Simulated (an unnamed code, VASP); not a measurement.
## One calculation of Cu3Ni2, two programs

```xyz
10
Lattice="2.5181 0.0000 0.0000 -1.2591 2.1807 0.0000 0.0000 0.0000 20.8588" Properties=species:S:1:pos:R:3 pbc="T T T"
Cu    0.0000    1.4538   19.7959
Cu    0.0000    1.4538   11.4924
Cu    0.0000    1.4538   15.6441
Cu    1.2591    0.7269    1.0630
Cu    1.2591    0.7269    5.2147
Cu    1.2591    0.7269    9.3665
Ni    0.0000    1.4538    3.1360
Ni    0.0000    1.4538    7.2934
Ni    1.2591    0.7269   13.5654
Ni    1.2591    0.7269   17.7229
```

Alike in both runs: task single point; functional PBE; k mesh 12 × 12 × 1; occupations gaussian, width 0.2 eV; no spin polarisation.

|  | VASP | unnamed code |
| --- | --- | --- |
| version | VASP 6.6.1 | unnamed code |
| potentials or method | VASP PAW PBE potentials, release 64 (Cu, Ni) | scalar-relativistic, plane waves, PAW |
| plane-wave cutoff (eV) | 520 | 420 |
| valence electrons in the cell | 106 | 186 |

```csv
,VASP,unnamed code,unnamed code less VASP
gap on the k mesh at the Fermi level (eV),none,none,-
pressure (GPa),0.4,0.0,-0.36
"traceless stress, the component that is largest in VASP (GPa)",-0.05,0.01,+0.066
rms of the force components (eV/Å),0.005,0.002,-0.0031
```

Atom by atom the forces differ by 0.003 eV/Å (rms over components). A gap of «none» marks a metal or a gap that the smearing closes. With one functional, cell and mesh, what is left measures potentials, basis and numerics. VASP's potentials hold 106 valence electrons a cell and the unnamed code's 186, so a difference there can come from the potentials and not from the codes.

Cost of the runs:

|  | VASP | unnamed code |
| --- | --- | --- |
| wall time | not given | 5.2 s |
| run on | 1 core | 4 threads |
| processor | AMD EPYC 7571 | Arm Neoverse V1 |
| launch command | `mpirun -np 1 vasp_std > vasp.out` | `dft run input.yaml --threads 4 --pin off --max-ram 8192MiB --backend cpu --events-out ev --progress --plain --runs-dir out` |

Each run was timed once on a shared host, so it is rough. A time includes anything else that the run computed. The unnamed code was a development build. These times show the scale of the cost.
